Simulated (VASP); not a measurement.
# PtSe2 (m.a) in VASP: single point with PBEsol+D4

Aim: the single point of PtSe2 (m.a) with PBEsol+D4.

Everything below comes from runs of VASP 6.6.1. Logs are shortened: lines on timing, memory, paths and dates and some standing lists are left out, and cuts for length are marked.

**1. The cell of the first run**

The cell holds a slab with vacuum, 9 atoms: a = 6.435 Å, b = 6.435 Å, c = 20.820 Å, α = 90.00°, β = 90.00°, γ = 120.00°.

**2. Single point, PBEsol+D4**

INCAR

```
SYSTEM = PtSe2
PREC = Accurate
ENCUT = 400
EDIFF = 1E-6
ISMEAR = 0
SIGMA = 0.04
LREAL = .False.
LASPH = .True.
NELM = 120
ALGO = Normal
ISIF = 2
LWAVE = .False.
LCHARG = .True.
LDIPOL = .True.
IDIPOL = 3
DIPOL = 0.5 0.5 0.420
GGA = PS
IVDW = 13
LELF = .True.
LVHAR = .True.
LVACPOTAV = .True.
NBANDS = 43
GGA_COMPAT = .False.
NELMDL = -8
```

KPOINTS

```
Automatic mesh
0
Gamma
  6 6 1
  0 0 0
```

POSCAR

```
PtSe2
1.0
    5.5725251982      3.2172989232      0.0000000000
   -5.5725251982      3.2172989232      0.0000000000
    0.0000000000      0.0000000000     20.8200000000
Se Pt
6 3
Direct
    0.3333330000      0.3333330000      0.3585322325
    0.6668270200      1.0010411980      0.3585319610
   -0.0008804405      0.6668258954      0.3585315424
    0.3328039507      0.9995892590      0.4816592161
    0.6659027138      0.6673583263      0.4816601491
    0.0005741417      0.3342529807      0.4816591258
   -0.0002403953      0.0003990052      0.4201936988
    0.3330937507      0.6670673705      0.4199248124
    0.6664270549      0.3337339794      0.4203416634
```

Potentials or basis: VASP PAW PBE potentials, release 64 (Se, Pt).

On the command line:

```
cat potpaw_PBE.64/Se/POTCAR potpaw_PBE.64/Pt/POTCAR > POTCAR
mpirun -np 1 vasp_std > vasp.out
```

OUTCAR:

```text
SYSTEM = PtSe2
   PREC = Accurate
   ENCUT = 400
   EDIFF = 1E-6
   ISMEAR = 0
   LREAL = .False.
   LASPH = .True.
   NELM = 120
   ISIF = 2
   GGA = PS
   IVDW = 13
   NELMDL = -8

 ion  position               nearest neighbor table
   1  0.333  0.333  0.359-   9 2.50   7 2.50   8 2.50
   2  0.667  0.001  0.359-   9 2.50   7 2.50   8 2.50
   3  0.999  0.667  0.359-   9 2.50   7 2.50   8 2.50
   4  0.333  1.000  0.482-   8 2.50   7 2.50   9 2.50
   5  0.666  0.667  0.482-   8 2.50   7 2.50   9 2.50
   6  0.001  0.334  0.482-   8 2.50   7 2.50   9 2.50
   7  1.000  0.000  0.420-   6 2.50   4 2.50   5 2.50   1 2.50   2 2.50   3 2.50
   8  0.333  0.667  0.420-   5 2.50   4 2.50   6 2.50   1 2.50   2 2.50   3 2.50
   9  0.666  0.334  0.420-   2 2.50   3 2.50   1 2.50   4 2.50   6 2.50   5 2.50

  LATTYP: Found a hexagonal cell.
 ALAT       =     6.4345978465
 C/A-ratio  =     3.2356334454

  Lattice vectors:

 A1 = (   5.5725251982,   3.2172989232,   0.0000000000)
 A2 = (  -5.5725251982,   3.2172989232,   0.0000000000)
 A3 = (   0.0000000000,   0.0000000000,  20.8200000000)

Analysis of symmetry for initial positions (statically):
=====================================================================
 Subroutine PRICEL returns:
 Original cell was already a primitive cell.

 Routine SETGRP: Setting up the symmetry group for a
 hexagonal supercell.

 Subroutine GETGRP returns: Found  3 space group operations
 (whereof  1 operations were pure point group operations)
 out of a pool of 24 trial point group operations.

The static configuration has the point symmetry C_1 .
 The point group associated with its full space group is C_3 .

Analysis of symmetry for dynamics (positions and initial velocities):
=====================================================================
 Subroutine PRICEL returns:
 Original cell was already a primitive cell.

 Routine SETGRP: Setting up the symmetry group for a
 hexagonal supercell.

 Subroutine GETGRP returns: Found  3 space group operations
 (whereof  1 operations were pure point group operations)
 out of a pool of 24 trial point group operations.

The dynamic configuration has the point symmetry C_1 .
 The point group associated with its full space group is C_3 .

 Subroutine INISYM returns: Found  3 space group operations
 (whereof  1 operations are pure point group operations),
 and found     1 'primitive' translations

----------------------------------------------------------------------------------------

[... 103 lines left out ...]
   EFERMI =   0.00;   METHOD = LEGACY
   ISMEAR =     0;   SIGMA  =   0.04  broadening in eV -4-tet -1-fermi 0-gaus
   EFERMI_NEDOS =   21; number of points for ismear=-14 and -15
   IALGO  =     38    algorithm
   IMIX   =      4    mixing-type and parameters
     AMIX     =   0.40;   BMIX     =  1.00
     AMIX_MAG =   1.60;   BMIX_MAG =  1.00
  volume/ion in A,a.u.               =      82.95       559.77
  Fermi-wavevector in a.u.,A,eV,Ry     =   0.729298  1.378173  7.236597  0.531875
  Thomas-Fermi vector in A             =   1.820985
   LORBIT       =      0    0 simple, 1 ext, 2 COOP (PROOUT), +10 PAW based schemes
   GGA     = PS    functional components
   LHFCALC =     F    Hartree Fock is set to
   AEXX    =    0.0000 exact exchange contribution
   IVDW    =    13    specifies the selected vdW correction
   LEPSILON=     F    determine dielectric tensor
   LRPA    =     F    only Hartree local field effects (RPA)
 non-spin polarized calculation
 Gauss-broadening in eV      SIGMA  =   0.04
  energy-cutoff  :      400.00
  volume of cell :      746.54
 maximum number of plane-waves:     13608
 NGX is ok and might be reduce to    42
   NGX = 21   NGY = 21   NGZ = 67

 dipolmoment           0.000000      0.000000     -0.000107 electrons x Angstroem

 number of electron      65.9999989 magnetization

 dipolmoment           0.000000      0.000000      0.000103 electrons x Angstroem

 Free energy of the ion-electron system (eV)
  ---------------------------------------------------
  ext. energy  EPLUGINS =         0.00000000
  ---------------------------------------------------
  free energy    TOTEN  =       -47.33722129 eV

  energy without entropy =      -47.33722129  energy(sigma->0) =      -47.33722129

 E-fermi :  -2.8676     XC(G=0):  -3.2351

 val. band max:       -3.0432437877   @ k =   0.5000   0.0000   0.0000
 cond. band min:      -1.5714432313   @ k =   0.3333   0.1667   0.0000
 fundamental gap:      1.4718005564
 Fermi energy:        -2.8675735127

 k-point     1 :       0.0000    0.0000    0.0000
  band No.  band energies     occupation
      1     -17.2409      2.00000
      2     -15.4925      2.00000
      3     -15.4925      2.00000
      4     -15.4875      2.00000
      5     -15.4874      2.00000
      6     -15.2723      2.00000
[... 357 lines left out ...]
     42       1.9383      0.00000
     43       3.5561      0.00000

------------------------ aborting loop because EDIFF is reached ----------------------------------------

  DFT-D4 for vdW energy calculation

  Edisp (eV):   -1.47290

  FORCE on cell =-STRESS in cart. coord.  units (eV):
  Direction    XX          YY          ZZ          XY          YZ          ZX
  --------------------------------------------------------------------------------------
  -------------------------------------------------------------------------------------
  Total      -1.92035    -1.92035     0.22070     0.00000     0.00000     0.00000
  in kB      -4.12133    -4.12133     0.47364     0.00000     0.00000     0.00000
  external pressure =       -2.59 kB  Pullay stress =        0.00 kB

 VOLUME and BASIS-vectors are now :
 -----------------------------------------------------------------------------
  energy-cutoff  :      400.00
  volume of cell :      746.54
      direct lattice vectors                 reciprocal lattice vectors
     5.572525198  3.217298923  0.000000000     0.089725929  0.155409868  0.000000000
    -5.572525198  3.217298923  0.000000000    -0.089725929  0.155409868  0.000000000
     0.000000000  0.000000000 20.820000000     0.000000000  0.000000000  0.048030740

 POSITION                                       TOTAL-FORCE (eV/Angst)
 -----------------------------------------------------------------------------------
      0.00000      2.14486      7.46464        -0.004847     -0.000050     -0.030588
      3.71011      2.14873      7.46464         0.002467     -0.004173     -0.030588
      1.85171      5.35984      7.46463         0.002380      0.004223     -0.030588
     -3.71568      4.28671     10.02814        -0.011486      0.013916      0.051135
     -0.00811      4.28950     10.02816         0.017795      0.002989      0.051135
     -1.85943      1.07724     10.02814        -0.006309     -0.016905      0.051135
      5.56896      3.21781      8.74843        -0.000000      0.000000     -0.022932
     -1.86108      3.21782      8.74283        -0.000000      0.000000     -0.011658
      1.85394      3.21782      8.75151        -0.000000      0.000000     -0.027053
 -----------------------------------------------------------------------------------
    total drift:                                0.009563     -0.014042      0.000877

  FREE ENERGIE OF THE ION-ELECTRON SYSTEM (eV)
  ---------------------------------------------------
  free  energy   TOTEN  =       -48.8101231633 eV

  energy  without entropy=      -48.8101231632  energy(sigma->0) =      -48.81012316

 vacuum level on the upper side and lower side of the slab         2.705         2.704
```

OSZICAR:

```text
N       E                     dE             d eps       ncg     rms          rms(c)
DAV:   1     0.495230195905E+03    0.49523E+03   -0.19396E+04   688   0.929E+02
DAV:   2     0.179970808217E+02   -0.47723E+03   -0.45702E+03  1080   0.199E+02
DAV:   3    -0.483765419223E+02   -0.66374E+02   -0.65565E+02   856   0.826E+01
[... 19 lines left out ...]
DAV:  23    -0.473371902114E+02   -0.91314E-05   -0.66789E-07   554   0.377E-03    0.188E-03
DAV:  24    -0.473372066610E+02   -0.16450E-04   -0.34302E-07   520   0.151E-03    0.953E-04
DAV:  25    -0.473372182470E+02   -0.11586E-04   -0.62005E-07   517   0.245E-03    0.207E-03
DAV:  26    -0.473372206143E+02   -0.23673E-05   -0.14606E-07   502   0.109E-03    0.616E-04
DAV:  27    -0.473372212893E+02   -0.67499E-06   -0.13284E-07   513   0.106E-03
   1 F= -.48810123E+02 E0= -.48810123E+02  d E =-.149623E-10
```

It took 4.2 min on 1 thread of AMD EPYC 9R45 (Zen 5), shared host; peak memory 0.54 GiB.

What came out:

```
Free energy                : -48.8101 eV
Largest force              : 0.054 eV/Å
Band gap on the k mesh     : 1.47 eV
Dispersion energy per atom : -0.164 eV
```

Forces on the atoms (eV/Å):
```
Se  -0.005  0.000 -0.031
Se   0.002 -0.004 -0.031
Se   0.002  0.004 -0.031
Se  -0.011  0.014  0.051
Se   0.018  0.003  0.051
Se  -0.006 -0.017  0.051
Pt   0.000  0.000 -0.023
Pt   0.000  0.000 -0.012
Pt   0.000  0.000 -0.027
```

Caveat: the PAW data sets were made with another functional, which shifts forces and pressure a little; spin-orbit coupling is left out, which moves the levels of the heavy elements.
